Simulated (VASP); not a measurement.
A run of VASP 6.6.1:

Contents of INCAR:

```
SYSTEM = Mg2NiSe3
PREC = Accurate
ENCUT = 600
EDIFF = 1E-6
ISMEAR = 0
SIGMA = 0.2
LREAL = .False.
LASPH = .True.
NELM = 150
ALGO = Normal
ISIF = 3
LWAVE = .False.
LCHARG = .False.
ISPIN = 2
MAGMOM = 0 0 0 0 1.35 1.35 0 0 0.19 0.19 0.19 0.19
LORBIT = 11
LMAXMIX = 4
GGA = PE
IBRION = 2
NSW = 80
EDIFFG = -0.025
KPAR = 4
```

Contents of KPOINTS:

```
Automatic mesh
0
Gamma
  6 6 2
  0 0 0
```

Contents of POSCAR:

```
Mg2NiSe3
1.0
    3.7014345604     -0.0120147176      0.0340019471
   -1.8611223308      3.2783411762     -0.0216992850
    0.1653457235     -0.0263815527     18.6666114767
Mg Ni Se
4 2 6
Direct
    0.3303255141      0.6864728632      0.3390259296
    0.3253687558      0.6492258513      0.8422279547
    0.6889306228      0.3459262796      0.1550261586
    0.6885399841      0.3410684934      0.6632962730
   -0.0000481413      0.0329438650      0.0037250155
   -0.0265589966      0.0020268600      0.4993205833
    1.0176067939      1.0268619198      0.2456715114
    0.9613413660      0.9286621017      0.7436416604
    0.3568721512      0.6580134428      0.0767255367
    0.3350369547      0.6523836645      0.5757030875
    0.6763279549      0.3137330025      0.4315685540
    0.6462570404      0.3626816561      0.9240677354
```

Potentials or basis: VASP PAW PBE potentials, release 64 (Mg, Ni, Se).

The run is started by

```console
$ cat potpaw_PBE.64/Mg/POTCAR potpaw_PBE.64/Ni/POTCAR potpaw_PBE.64/Se/POTCAR > POTCAR
$ mpirun -np 4 vasp_std > vasp.out
```

Hardware: 4 MPI ranks on Intel(R) Xeon(R) 6975P-C (Granite Rapids), with other jobs on the host.

Estimate the wall time of this run.

Wall time 51 min on 4 MPI ranks on Intel(R) Xeon(R) 6975P-C (Granite Rapids), on a shared host, peak memory 0.98 GiB a rank. Counts: scf iterations 252, k points 40, ion steps 21.
